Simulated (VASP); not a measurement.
# AlCo (Pm-3m) in VASP: notebook, part 3 of 3

VASP 6.6.1. Earlier steps stand in the parts before.

## Step 5: Vibrations by perturbation theory, LDA (11.07 Å³/atom)

This run uses another cell than the first one, of 11.07 Å³/atom.

INCAR reads:

```
  ALGO = Normal
  EDIFF = 1E-8
  ENCUT = 520
  GGA = CA
  IBRION = 8
  ISIF = 2
  ISMEAR = -1
  LASPH = True
  LCHARG = False
  LREAL = False
  LWAVE = False
  NELM = 80
  NSW = 1
  PREC = Accurate
  SIGMA = 0.05
```

KPOINTS reads:

```
k-points
0
Gamma
  12 12 12
```

POSCAR reads:

```
AlCo
1.0
    2.8078320836      0.0000000000      0.0000000000
    0.0000000000      2.8078320836      0.0000000000
    0.0000000000      0.0000000000      2.8078320836
Al Co
1 1
Direct
    0.0000000000      0.0000000000      0.0000000000
    0.5000000000      0.5000000000      0.5000000000
```

Potentials or basis: VASP PAW LDA potentials, release 64 (Al, Co).

Started as:

```bash
cat potpaw_LDA.64/Al/POTCAR potpaw_LDA.64/Co/POTCAR > POTCAR
mpirun -np 1 vasp_std > vasp.out
```

OUTCAR:

```text
EDIFF = 1E-8
   ENCUT = 520
   GGA = CA
   IBRION = 8
   ISIF = 2
   ISMEAR = -1
   LASPH = True
   LREAL = False
   NELM = 80
   NSW = 1
   PREC = Accurate

 ion  position               nearest neighbor table
   1  0.000  0.000  0.000-   2 2.43   2 2.43   2 2.43   2 2.43   2 2.43   2 2.43   2 2.43   2 2.43

   2  0.500  0.500  0.500-   1 2.43   1 2.43   1 2.43   1 2.43   1 2.43   1 2.43   1 2.43   1 2.43

  LATTYP: Found a simple cubic cell.
 ALAT       =     2.8078320836

  Lattice vectors:

 A1 = (   2.8078320836,   0.0000000000,   0.0000000000)
 A2 = (   0.0000000000,   2.8078320836,   0.0000000000)
 A3 = (   0.0000000000,   0.0000000000,   2.8078320836)

Analysis of symmetry for initial positions (statically):
=====================================================================
 Subroutine PRICEL returns:
 Original cell was already a primitive cell.

 Routine SETGRP: Setting up the symmetry group for a
 simple cubic supercell.

 Subroutine GETGRP returns: Found 48 space group operations
 (whereof 48 operations were pure point group operations)
 out of a pool of 48 trial point group operations.

The static configuration has the point symmetry O_h .

Analysis of symmetry for dynamics (positions and initial velocities):
=====================================================================
 Subroutine PRICEL returns:
 Original cell was already a primitive cell.

 Routine SETGRP: Setting up the symmetry group for a
 simple cubic supercell.

 Subroutine GETGRP returns: Found 48 space group operations
 (whereof 48 operations were pure point group operations)
 out of a pool of 48 trial point group operations.

The dynamic configuration has the point symmetry O_h .

 Subroutine INISYM returns: Found 48 space group operations
 (whereof 48 operations are pure point group operations),
 and found     1 'primitive' translations

----------------------------------------------------------------------------------------

                                     Primitive cell

  volume of cell :      22.1367

  direct lattice vectors                    reciprocal lattice vectors
     2.807832084  0.000000000  0.000000000     0.356146653  0.000000000  0.000000000
     0.000000000  2.807832084  0.000000000     0.000000000  0.356146653  0.000000000
     0.000000000  0.000000000  2.807832084     0.000000000  0.000000000  0.356146653

  length of vectors
     2.807832084  2.807832084  2.807832084     0.356146653  0.356146653  0.356146653

  position of ions in fractional coordinates (direct lattice)
     0.000000000  0.000000000  0.000000000
     0.500000000  0.500000000  0.500000000

  ion indices of the primitive-cell ions
[... 136 lines left out ...]
      3       7.7165      2.00000
      4      10.0473      2.00000
      5      10.0473      2.00000
      6      10.0473      2.00000
      7      17.0775      0.00000
      8      17.0775      0.00000
      9      17.0775      0.00000
     10      19.9165      0.00000
[... 287 lines left out ...]
 k-point    24 :       0.4167    0.3333    0.0000
  band No.  band energies     occupation
      1       4.4227      2.00000
      2       6.6091      2.00000
      3       8.2241      2.00000
      4       8.7971      2.00000
      5       9.3225      2.00000
      6       9.5089      2.00000
      7      11.1159      0.02898
      8      14.4653      0.00000
      9      16.4957      0.00000
     10      22.9434      0.00000

 [... further k-points ...]

------------------------ aborting loop because EDIFF is reached ----------------------------------------

  FORCE on cell =-STRESS in cart. coord.  units (eV):
  Direction    XX          YY          ZZ          XY          YZ          ZX
  --------------------------------------------------------------------------------------
  -------------------------------------------------------------------------------------
  Total       -0.3696134     -0.3696134     -0.3696134      0.0000000      0.0000000     -0.0000000
  in kB      -26.7513010    -26.7513010    -26.7513010      0.0000000      0.0000000     -0.0000000
  external PRESSURE =     -26.7513010 kB  Pullay stress =       0.0000000 kB

 VOLUME and BASIS-vectors are now :
 -----------------------------------------------------------------------------
  energy-cutoff  :      520.00
  volume of cell :       22.14
      direct lattice vectors                 reciprocal lattice vectors
     2.807832084  0.000000000  0.000000000     0.356146653  0.000000000  0.000000000
     0.000000000  2.807832084  0.000000000     0.000000000  0.356146653  0.000000000
     0.000000000  0.000000000  2.807832084     0.000000000  0.000000000  0.356146653

 POSITION                                       TOTAL-FORCE (eV/Angst)
 -----------------------------------------------------------------------------------
      0.00000      0.00000      0.00000         0.000000      0.000000      0.000000
      1.40392      1.40392      1.40392         0.000000      0.000000      0.000000
 -----------------------------------------------------------------------------------
    total drift:                                0.000000     -0.000000     -0.000000

  FREE ENERGIE OF THE ION-ELECTRON SYSTEM (eV)
  ---------------------------------------------------
  free  energy   TOTEN  =       -13.7100184636 eV

  energy  without entropy=      -13.7031629834  energy(sigma->0) =      -13.70659072

[... ionic steps 2 to 3 ...]

--------------------------------------- Ionic step        4  -------------------------------------------

------------------------ aborting loop because EDIFF is reached ----------------------------------------

[... ionic steps 5 to 6 ...]

--------------------------------------- Ionic step        7  -------------------------------------------

 Free energy of the ion-electron system (eV)
  ---------------------------------------------------
  ---------------------------------------------------
  free energy    TOTEN  =        -0.16944824 eV

  energy without entropy =       -0.16944823

------------------------ aborting loop because EDIFF is reached ----------------------------------------

 INTERNAL STRAIN TENSOR  FOR ION    2  DIRECTION 1   (eV/Angst):
 -----------------------------------------------------------------------------
     0.02905  0.00000  0.00000
     0.00000  0.01110 -0.00000
    -0.00000 -0.00000  0.01110

 INTERNAL STRAIN TENSOR FOR ION    2 for displacements in x,y,z  (eV/Angst):
          X           Y           Z          XY          YZ          ZX
  --------------------------------------------------------------------------------
  x     0.00000     0.00000     0.00000     0.00000     0.00000     0.00000
  y     0.00000     0.00000     0.00000     0.00000     0.00000     0.00000
  z     0.00000     0.00000     0.00000     0.00000     0.00000     0.00000

 SECOND DERIVATIVES (NOT SYMMETRIZED)
 ------------------------------------
               1X          1Y          1Z          2X          2Y          2Z
  1X    -7.790069    0.000000   -0.000000    7.790069   -0.000000    0.000000
  1Y     0.000000   -7.790069   -0.000000   -0.000000    7.790069    0.000000
  1Z     0.000000    0.000000   -7.790069   -0.000000   -0.000000    7.790069
  2X     7.783782   -0.000000    0.000000   -7.783782    0.000000    0.000000
  2Y     0.000000    7.783782   -0.000000    0.000000   -7.783782    0.000000
  2Z    -0.000000    0.000000    7.783782    0.000000    0.000000   -7.783782

 Eigenvectors and eigenvalues of the dynamical matrix
 ----------------------------------------------------

   1 f  =   10.141216 THz    63.719138 2PiTHz  338.274545 cm-1    41.940679 meV
             X         Y         Z           dx          dy          dz
      0.000000  0.000000  0.000000    -0.145023   -0.815534   -0.000000
      1.403916  1.403916  1.403916     0.098087    0.551590   -0.000000
[... 21 lines left out ...]
   6 f/i=    0.001900 THz     0.011937 2PiTHz    0.063371 cm-1     0.007857 meV
             X         Y         Z           dx          dy          dz
      0.000000  0.000000  0.000000     0.033404   -0.556906   -0.051109
      1.403916  1.403916  1.403916     0.049388   -0.823394   -0.075566

--------------------------------------------------------------------------------------------------------

 ELASTIC MODULI CONTR FROM IONIC RELAXATION (kBar)
 Direction    XX          YY          ZZ          XY          YZ          ZX
 --------------------------------------------------------------------------------
 XX           0.0000      0.0000      0.0000      0.0000      0.0000      0.0000
 YY           0.0000      0.0000      0.0000      0.0000      0.0000      0.0000
 ZZ           0.0000      0.0000      0.0000      0.0000      0.0000      0.0000
 XY           0.0000      0.0000      0.0000      0.0000      0.0000      0.0000
 YZ           0.0000      0.0000      0.0000      0.0000      0.0000      0.0000
 ZX           0.0000      0.0000      0.0000      0.0000      0.0000      0.0000
 --------------------------------------------------------------------------------
```

OSZICAR:

```text
N       E                     dE             d eps       ncg     rms          rms(c)
DAV:   1     0.345852756356E+02    0.34585E+02   -0.55481E+03  1696   0.130E+03
[... 37 lines left out ...]
RMM:   5    -0.169482450272E+00    0.25118E-04   -0.62287E-06  6209   0.313E-02    0.608E-03
RMM:   6    -0.169474234731E+00    0.82155E-05   -0.80298E-07  5278   0.138E-02    0.367E-03
RMM:   7    -0.169451510136E+00    0.22725E-04   -0.17506E-07  6320   0.449E-03    0.417E-04
RMM:   8    -0.169448650185E+00    0.28600E-05   -0.12909E-08  6237   0.124E-03    0.105E-04
RMM:   9    -0.169448206831E+00    0.44335E-06   -0.27287E-09  6469   0.449E-04    0.497E-05
RMM:  10    -0.169448238064E+00   -0.31233E-07   -0.62628E-10  5789   0.168E-04    0.160E-05
RMM:  11    -0.169448235077E+00    0.29871E-08   -0.72043E-11  6738   0.634E-05    0.251E-06
 Linear response finished
```

stdout:

```text
POSCAR found type information on POSCAR AlCo
 POSCAR found :  2 types and       2 ions
 scaLAPACK will be used
 LDA part: xc-table for (Slater(with rela. corr.)+CA(PZ))
 , standard interpolation
 POSCAR, INCAR and KPOINTS ok, starting setup
 FFT: planning ... GRIDC
 FFT: planning ... GRID_SOFT
 FFT: planning ... GRID
 WAVECAR not read
 entering main loop
 Linear response reoptimize wavefunctions to high precision
 Linear response DOF=           2
 Linear response progress:
 first order change of Fermi-energy  -0.11534E-03
 force on displaced ion       1 direction 1 :  -7.790   0.000  -0.000
 Linear response progress:
 first order change of Fermi-energy   0.30890E-02
 force on displaced ion       2 direction 1 :  -7.784   0.000   0.000
 Linear response finished
```

Run time: 75 s. Hardware: 1 thread of Intel Xeon Platinum 8488C (Sapphire Rapids), shared host; peak memory 0.24 GiB.

Results:

```
Highest phonon frequency at Γ : 338 cm⁻¹
```

Phonon frequencies in cm⁻¹ (negative: imaginary):
| q point | frequencies |
| --- | --- |
| (0.000, 0.000, 0.000) | 0 0 0 338 338 338 |

Caveat: the cell stands under pressure or tension, which shifts response properties; the run has no spin polarisation. Spin polarisation is off, so any magnetic state and its effect on volume and gap are missing.
